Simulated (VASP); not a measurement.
Input of a VASP 6.6.1 run:

INCAR

```
ALGO = Normal
EDIFF = 1E-6
ENCUT = 510
GGA = PE
GGA_COMPAT = False
ISIF = 2
ISMEAR = 0
LASPH = True
LCHARG = True
LELF = True
LREAL = False
LVHAR = True
LWAVE = False
NBANDS = 22
NELM = 120
PREC = Accurate
SIGMA = 0.15
```

File KPOINTS:

```
k-points
0
Gamma
  18 18 18
```

POSCAR

```
As
1.0
    1.8797494575      1.0852738553      3.4857700000
   -1.8797494575      1.0852738553      3.4857700000
    0.0000000000     -2.1705477106      3.4857700000
As
2
Direct
    0.2275400000      0.2275400000      0.2275400000
    0.7724600000      0.7724600000      0.7724600000
```

Potentials or basis: VASP PAW PBE potentials, release 64 (As_d).

The run is started by

```sh
$ cat potpaw_PBE.64/As_d/POTCAR > POTCAR
$ mpirun -np 1 vasp_std > vasp.out
```

Q: What does it give for the pressure?

A: 3.7 GPa.

Q: Predict the largest force.

A: 0.228 eV/Å.

Stress tensor (GPa, compression positive):
```
3.96 0.00 0.00
0.00 3.96 0.00
0.00 0.00 3.05
```

Caveat: the cell stands under pressure.

Run time: the PBE single point behind this (2 atoms in its input) took 10 min on one MPI rank of Intel Xeon Platinum 8259CL (Skylake/Cascade Lake). The host was shared with other jobs.
